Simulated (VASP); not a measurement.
A run of VASP 6.6.1 is set up as follows.

Contents of INCAR:

```
PREC = Accurate
ENCUT = 520
EDIFF = 1E-6
ISMEAR = 0
SIGMA = 0.1
LREAL = F
LASPH = T
NELM = 200
ALGO = Normal
ISIF = 2
LWAVE = F
LCHARG = F
ISPIN = 2
MAGMOM = 1 0
LORBIT = 11
LDIPOL = T
IDIPOL = 3
DIPOL = 0.5 0.5 0.611
GGA = PE
IVDW = 12
NBANDS = 14
GGA_COMPAT = F
NELMDL = -8
```

Contents of KPOINTS:

```
Automatic mesh
0
Gamma
  4 4 1
```

Contents of POSCAR:

```
HO
1.0
    5.4721979647      0.0000000000      0.0000000000
   -1.8240659882      5.1592377184      0.0000000000
    0.0000000000      0.0000000000     23.3480309283
O H
1 1
Direct
    0.9260980951      0.5738597537      0.5898292609
    0.9194353999      0.5805519511      0.6312662448
```

Potentials or basis: VASP PAW PBE potentials, release 64 (O, H).

Run with:

```bash
$ cat potpaw_PBE.64/O/POTCAR potpaw_PBE.64/H/POTCAR > POTCAR
$ mpirun -np 1 vasp_std > vasp.out
```

Problem. Predict the gap between the frontier levels.

Solution. Zero (filled and empty bands overlap).

Problem. What does it give for the largest force?

Solution. 0.820 eV/Å.

Forces in eV/Å, atoms in the order of the input:
```
O    0.048 -0.034 -0.818
H   -0.048  0.034  0.818
```

Run time: the PBE+D3(BJ) single point behind this (2 atoms in its input) took 6.6 min on one MPI rank of Intel Xeon 8481C. The host was shared with other jobs.
